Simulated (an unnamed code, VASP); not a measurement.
**Al3GaN4 in VASP and in the unnamed code**

```
Al Ga N
1.0
     4.91213    0.00000    0.00006
     0.00000    3.04683    0.00000
    -0.00321    0.00000    5.13987
Al Ga N
3 1 4
Direct
  0.50022 0.50000 0.16726
  0.00067 0.50000 0.83490
  0.00100 0.00000 0.33164
  0.49949 0.00000 0.66620
  0.11071 0.00000 0.66632
  0.12268 0.50000 0.16713
  0.62541 0.50000 0.84068
  0.62341 0.00000 0.32586
```

Change from the starting cell: strain -0.025 along x and y, -0.050 along z, atoms carried along.

Alike in both runs: task single point; functional r2SCAN; k mesh 6 × 8 × 4; occupations gaussian, width 0.05 eV; no spin polarisation.

|  | VASP | unnamed code |
| --- | --- | --- |
| version | VASP 6.6.1 | unnamed code |
| potentials or method | VASP PAW PBE potentials, release 64 (Al, Ga_d, N) | scalar-relativistic, plane waves, PAW |
| plane-wave cutoff (eV) | 520 | 500 |
| valence electrons in the cell | 42 | 42 |

The unnamed code gave:

| Item | Value |
| --- | --- |
| gap on the k mesh at the Fermi level (eV) | 5.00 |
| least direct gap on the mesh (eV) | 5.00 |
| pressure (GPa) | 26.1 |
| traceless stress, the component that is largest in VASP (GPa) | 8.75 |
| rms of the force components (eV/Å) | 0.272 |

What did VASP give for the same quantities?

gap on the k mesh at the Fermi level (eV): 5.02; least direct gap on the mesh (eV): 5.02; pressure (GPa): 26.4; traceless stress, the component that is largest in VASP (GPa): 8.85; rms of the force components (eV/Å): 0.282.

VASP's potentials were made for PBE, not for r2SCAN. Atom by atom the forces differ by 0.031 eV/Å (rms over components).

How long it took:

|  | VASP | unnamed code |
| --- | --- | --- |
| wall time | not given | 16 s |
| run on | 1 core | 2 threads |
| processor | Intel Xeon 6975P-C (Granite Rapids) | Arm Neoverse V2 |
| launch command | `mpirun -np 1 vasp_std > vasp.out` | `dft run input.yaml --threads 2 --pin off --max-ram 5120MiB --backend cpu --events-out ev --progress --plain --runs-dir out` |

Each run was timed once on a shared host, so it is rough. A run may also have computed things that aren't shown. The unnamed code was a development build. These times show the scale of the cost.
